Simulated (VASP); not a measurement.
# Si2W (I4/mmm) in VASP: single point with PBE+D3(BJ)

Aim: the single point of Si2W with PBE+D3(BJ).

Everything below comes from runs of VASP 6.6.1. Logs are shortened: lines on timing, memory, paths and dates and some standing lists are left out, and cuts for length are marked.

## Step 1: The cell of the first run

The structure is tetragonal, space group I4/mmm (No. 139). Conventional cell: a = 3.212 Å, b = 3.212 Å, c = 7.880 Å, α = 90.00°, β = 90.00°, γ = 90.00°. Within 3.5 Å of Si (site symmetry 4mm) lie 9 Si at 2.62 to 3.21 Å and 5 W at 2.62 Å. Within 3.5 Å of W (site symmetry 4/mmm) lie 10 Si at 2.62 Å and 4 W at 3.21 Å.

## Step 2: Single point, PBE+D3(BJ)

The input, INCAR:

```
SYSTEM = Si2W
ALGO = Normal
EDIFF = 1E-6
ENCUT = 500
GGA = PE
GGA_COMPAT = .FALSE.
ISIF = 2
ISMEAR = 0
IVDW = 12
LASPH = .TRUE.
LCHARG = .FALSE.
LREAL = .FALSE.
LWAVE = .FALSE.
NBANDS = 18
NELM = 120
PREC = Accurate
SIGMA = 0.1
```

The input, KPOINTS:

```
k-points
0
G
  8 8 8
  0 0 0
```

The input, POSCAR:

```
Si2W
1.0
   -1.6060000000      1.6060000000      3.9400000000
    1.6060000000     -1.6060000000      3.9400000000
    1.6060000000      1.6060000000     -3.9400000000
Si W
2 1
Direct
    0.3330000000      0.3330000000      0.0000000000
    0.6670000000      0.6670000000      0.0000000000
    0.0000000000      0.0000000000      0.0000000000
```

Potentials or basis: VASP PAW PBE potentials, release 64 (Si, W_sv).

Run with:

```bash
cat potpaw_PBE.64/Si/POTCAR potpaw_PBE.64/W_sv/POTCAR > POTCAR
mpirun -np 1 vasp_std > vasp.out
```

OUTCAR:

```text
SYSTEM = Si2W
   EDIFF = 1E-6
   ENCUT = 500
   GGA = PE
   ISIF = 2
   ISMEAR = 0
   IVDW = 12
   LASPH = .TRUE.
   LREAL = .FALSE.
   NELM = 120
   PREC = Accurate
 IVDW          = 12

 ion  position               nearest neighbor table
   1  0.333  0.333  0.000-   2 2.62   2 2.62   2 2.62   2 2.62   3 2.62   3 2.62   3 2.62   3 2.62
                             3 2.62   2 2.63
   2  0.667  0.667  0.000-   1 2.62   1 2.62   1 2.62   1 2.62   3 2.62   3 2.62   3 2.62   3 2.62
                             3 2.62   1 2.63
   3  0.000  0.000  0.000-   1 2.62   2 2.62   2 2.62   1 2.62   2 2.62   2 2.62   2 2.62   1 2.62
                             1 2.62   1 2.62

  LATTYP: Found a body centered tetragonal cell.
 ALAT       =     3.2120000000
 C/A-ratio  =     2.4533001245

  Lattice vectors:

 A1 = (  -1.6060000000,   1.6060000000,   3.9400000000)
 A2 = (   1.6060000000,  -1.6060000000,   3.9400000000)
 A3 = (   1.6060000000,   1.6060000000,  -3.9400000000)

Analysis of symmetry for initial positions (statically):
=====================================================================
 Subroutine PRICEL returns:
 Original cell was already a primitive cell.

 Routine SETGRP: Setting up the symmetry group for a
 body centered tetragonal supercell.

 Subroutine GETGRP returns: Found 16 space group operations
 (whereof 16 operations were pure point group operations)
 out of a pool of 16 trial point group operations.

The static configuration has the point symmetry D_4h.

Analysis of symmetry for dynamics (positions and initial velocities):
=====================================================================
 Subroutine PRICEL returns:
 Original cell was already a primitive cell.

 Routine SETGRP: Setting up the symmetry group for a
 body centered tetragonal supercell.

 Subroutine GETGRP returns: Found 16 space group operations
 (whereof 16 operations were pure point group operations)
 out of a pool of 16 trial point group operations.

The dynamic configuration has the point symmetry D_4h.

 Subroutine INISYM returns: Found 16 space group operations
 (whereof 16 operations are pure point group operations),
 and found     1 'primitive' translations

----------------------------------------------------------------------------------------

                                     Primitive cell

  volume of cell :      40.6488

  direct lattice vectors                    reciprocal lattice vectors
    -1.606000000  1.606000000  3.940000000     0.000000000  0.311332503  0.126903553
     1.606000000 -1.606000000  3.940000000     0.311332503  0.000000000  0.126903553
     1.606000000  1.606000000 -3.940000000     0.311332503  0.311332503  0.000000000

  length of vectors
     4.547754611  4.547754611  4.547754611     0.336202973  0.336202973  0.440290648

  position of ions in fractional coordinates (direct lattice)
     0.333000000  0.333000000  0.000000000
     0.667000000  0.667000000  0.000000000
     0.000000000  0.000000000  0.000000000

  ion indices of the primitive-cell ions
   primitive index   ion index
                 1           1
                 2           2
                 3           3

----------------------------------------------------------------------------------------

 KPOINTS: k-points

Automatic generation of k-mesh.
 Grid dimensions read from file:
 generate k-points for:    8    8    8

 Generating k-lattice:

  Cartesian coordinates                     Fractional coordinates (reciprocal lattice)
     0.000000000  0.038916563  0.015862944     0.125000000 -0.000000000  0.000000000
     0.038916563  0.000000000  0.015862944    -0.000000000  0.125000000  0.000000000
     0.038916563  0.038916563  0.000000000     0.000000000  0.000000000  0.125000000

  Length of vectors
     0.042025372  0.042025372  0.055036331

  Shift w.r.t. Gamma in fractional coordinates (k-lattice)
     0.000000000  0.000000000  0.000000000

 Subroutine IBZKPT returns following result:
 ===========================================

 Found     59 irreducible k-points:

 Following reciprocal coordinates:
            Coordinates               Weight
  0.000000  0.000000  0.000000      1.000000
  0.125000  0.000000 -0.000000      8.000000
  0.250000  0.000000 -0.000000      8.000000
  0.375000  0.000000  0.000000      8.000000
  0.500000  0.000000 -0.000000      4.000000
  0.125000  0.125000 -0.000000      8.000000
[... 16 lines left out ...]
  0.250000  0.125000  0.125000     16.000000
  0.375000  0.125000  0.125000      8.000000
 [... further k-points ...]
   k-points           NKPTS =     59   k-points in BZ     NKDIM =     59   number of bands    NBANDS=     18
   number of dos      NEDOS =    301   number of ions     NIONS =      3
   total plane-waves  NPLWV =  46656
   dimension x,y,z NGX =    36 NGY =   36 NGZ =   36
   dimension x,y,z NGXF=    72 NGYF=   72 NGZF=   72
   ions per type =               2   1
   NGX,Y,Z   is equivalent  to a cutoff of  13.16, 13.16, 13.16 a.u.
   NGXF,Y,Z  is equivalent  to a cutoff of  26.32, 26.32, 26.32 a.u.
 SYSTEM =  Si2W
   PREC   = accura    normal or accurate (medium, high low for compatibility)
   ISTART =      0    job   : 0-new  1-cont  2-samecut
   ICHARG =      2    charge: 1-file 2-atom 10-const
   ISPIN  =      1    spin polarized calculation?
   LNONCOLLINEAR =      F non collinear calculations
   LSORBIT =      F    spin-orbit coupling
   LASPH  =      T    aspherical Exc in radial PAW
   ENCUT  =  500.0 eV  36.75 Ry    6.06 a.u.   8.29  8.29  8.29*2*pi/ulx,y,z
   NELM   =    120;   NELMIN=  2; NELMDL= -5     # of ELM steps
   EDIFF  = 0.1E-05   stopping-criterion for ELM
   LREAL  =      F    real-space projection
   EDIFFG = 0.1E-04   stopping-criterion for IOM
   NSW    =      0    number of steps for IOM
   IBRION =     -1    ionic relax: 0-MD 1-quasi-New 2-CG
   NFREE  =      0    steps in history (QN), initial steepest desc. (CG)
   ISIF   =      2    stress and relaxation
   ISYM   =      2    0-nonsym 1-usesym 2-fastsym
   POTIM  = 0.5000    time-step for ionic-motion
   TEBEG  =    0.0;   TEEND  =   0.0 temperature during run
   PSTRESS=    0.0 pullay stress
   NELECT =      22.0000    total number of electrons
   NUPDOWN=      -1.0000    fix difference up-down
   EMIN   =  10.00;   EMAX   =-10.00  energy-range for DOS
   EFERMI =   0.00;   METHOD = LEGACY
   ISMEAR =     0;   SIGMA  =   0.10  broadening in eV -4-tet -1-fermi 0-gaus
   EFERMI_NEDOS =   21; number of points for ismear=-14 and -15
   IALGO  =     38    algorithm
   IMIX   =      4    mixing-type and parameters
     AMIX     =   0.40;   BMIX     =  1.00
     AMIX_MAG =   1.60;   BMIX_MAG =  1.00
  volume/ion in A,a.u.               =      13.55        91.44
  Fermi-wavevector in a.u.,A,eV,Ry     =   1.334136  2.521151 24.217250  1.779918
  Thomas-Fermi vector in A             =   2.462940
   LORBIT       =      0    0 simple, 1 ext, 2 COOP (PROOUT), +10 PAW based schemes
   GGA     = PE    functional components
   LHFCALC =     F    Hartree Fock is set to
   AEXX    =    0.0000 exact exchange contribution
   IVDW    =    12    specifies the selected vdW correction
   LEPSILON=     F    determine dielectric tensor
   LRPA    =     F    only Hartree local field effects (RPA)
 non-spin polarized calculation
 Gauss-broadening in eV      SIGMA  =   0.10
  energy-cutoff  :      500.00
  volume of cell :       40.65
 maximum number of plane-waves:      1056
 NGX is ok and might be reduce to    36

 number of electron      21.9999999 magnetization

 Free energy of the ion-electron system (eV)
  ---------------------------------------------------
  ext. energy  EPLUGINS =         0.00000000
  ---------------------------------------------------
  free energy    TOTEN  =       -24.80843711 eV

  energy without entropy =      -24.80609022  energy(sigma->0) =      -24.80726367

 E-fermi :  11.8030     XC(G=0): -12.5053

 val. band max:       11.7928540446   @ k =  -0.3750   0.5000   0.3750
 cond. band min:      11.8678162506   @ k =   0.2500   0.2500   0.2500
 fundamental gap:      0.0749622060
 Fermi energy:        11.8030120123

 k-point     1 :       0.0000    0.0000    0.0000
  band No.  band energies     occupation
      1     -61.9704      2.00000
      2     -26.2438      2.00000
      3     -26.1946      2.00000
      4     -26.1946      2.00000
      5      -2.1641      2.00000
      6       5.0959      2.00000
[... 10 lines left out ...]
     17      17.4653      0.00000
     18      17.4653      0.00000

 k-point     2 :       0.1250    0.0000   -0.0000
  band No.  band energies     occupation
      1     -61.9693      2.00000
      2     -26.2414      2.00000
      3     -26.2267      2.00000
      4     -26.1917      2.00000
      5      -1.8691      2.00000
      6       5.1007      2.00000
[... 10 lines left out ...]
     17      17.6113      0.00000
     18      18.4385      0.00000

 k-point     3 :       0.2500    0.0000   -0.0000
  band No.  band energies     occupation
      1     -61.9666      2.00000
      2     -26.3036      2.00000
      3     -26.2354      2.00000
      4     -26.1846      2.00000
      5      -1.0163      2.00000
      6       4.7845      2.00000
[... 10 lines left out ...]
     17      18.8881      0.00000
     18      20.4820      0.00000

 k-point     4 :       0.3750    0.0000    0.0000
  band No.  band energies     occupation
      1     -61.9639      2.00000
      2     -26.3794      2.00000
      3     -26.2294      2.00000
      4     -26.1776      2.00000
      5       0.2998      2.00000
      6       3.5774      2.00000
[... 375 lines left out ...]
      4     -26.2247      2.00000
      5      -0.1336      2.00000
      6       5.0811      2.00000
[... 10 lines left out ...]
     17      17.0129      0.00000
     18      20.2656      0.00000

 k-point    23 :       0.2500    0.1250    0.1250
  band No.  band energies     occupation
      1     -61.9602      2.00000
      2     -26.3650      2.00000
      3     -26.2819      2.00000
      4     -26.2183      2.00000
      5       1.0471      2.00000
      6       4.0213      2.00000
[... 10 lines left out ...]
     17      18.2340      0.00000
     18      20.2277      0.00000

 k-point    24 :       0.3750    0.1250    0.1250
  band No.  band energies     occupation
      1     -61.9591      2.00000
      2     -26.3953      2.00000
      3     -26.2782      2.00000
      4     -26.2156      2.00000
      5       2.3081      2.00000
      6       2.7158      2.00000
[... 10 lines left out ...]
     17      18.7793      0.00000
     18      20.3030      0.00000

 [... further k-points ...]

------------------------ aborting loop because EDIFF is reached ----------------------------------------

 Edisp (eV)   -1.70739

 E8    (eV) :    -0.7708

  FORCE on cell =-STRESS in cart. coord.  units (eV):
  Direction    XX          YY          ZZ          XY          YZ          ZX
  --------------------------------------------------------------------------------------
  -------------------------------------------------------------------------------------
  Total      -1.07138    -1.07138    -1.82877     0.00000     0.00000     0.00000
  in kB     -42.22851   -42.22851   -72.08127     0.00000     0.00000     0.00000
  external pressure =      -52.18 kB  Pullay stress =        0.00 kB

 VOLUME and BASIS-vectors are now :
 -----------------------------------------------------------------------------
  energy-cutoff  :      500.00
  volume of cell :       40.65
      direct lattice vectors                 reciprocal lattice vectors
    -1.606000000  1.606000000  3.940000000     0.000000000  0.311332503  0.126903553
     1.606000000 -1.606000000  3.940000000     0.311332503  0.000000000  0.126903553
     1.606000000  1.606000000 -3.940000000     0.311332503  0.311332503  0.000000000

 POSITION                                       TOTAL-FORCE (eV/Angst)
 -----------------------------------------------------------------------------------
      0.00000      0.00000      2.62404         0.000000      0.000000      0.254600
      0.00000      0.00000      5.25596        -0.000000     -0.000000     -0.254600
      0.00000      0.00000      0.00000        -0.000000     -0.000000     -0.000000
 -----------------------------------------------------------------------------------
    total drift:                                0.000000      0.000000     -0.000000

  FREE ENERGIE OF THE ION-ELECTRON SYSTEM (eV)
  ---------------------------------------------------
  free  energy   TOTEN  =       -26.5158243675 eV

  energy  without entropy=      -26.5134774793  energy(sigma->0) =      -26.51465092
```

It took 47 s on 1 thread of Intel Xeon (Emerald Rapids), shared host; peak memory 0.23 GiB.

Results:

* Free energy: -26.5158 eV
* Pressure: -5.2 GPa
* Largest force: 0.255 eV/Å
* Band gap on the k mesh: zero (bands 11 and 12 overlap by 1.27 eV)
* Dispersion energy per atom: -0.569 eV

Forces in eV/Å, atoms in the order of the input:
```
Si   0.000  0.000  0.255
Si   0.000  0.000 -0.255
W    0.000  0.000  0.000
```

Caveat: the cell stands under tension; spin-orbit coupling is left out, which moves the levels of the heavy elements.

The gap in the log of VASP goes by the Fermi energy; the results here count the filled bands.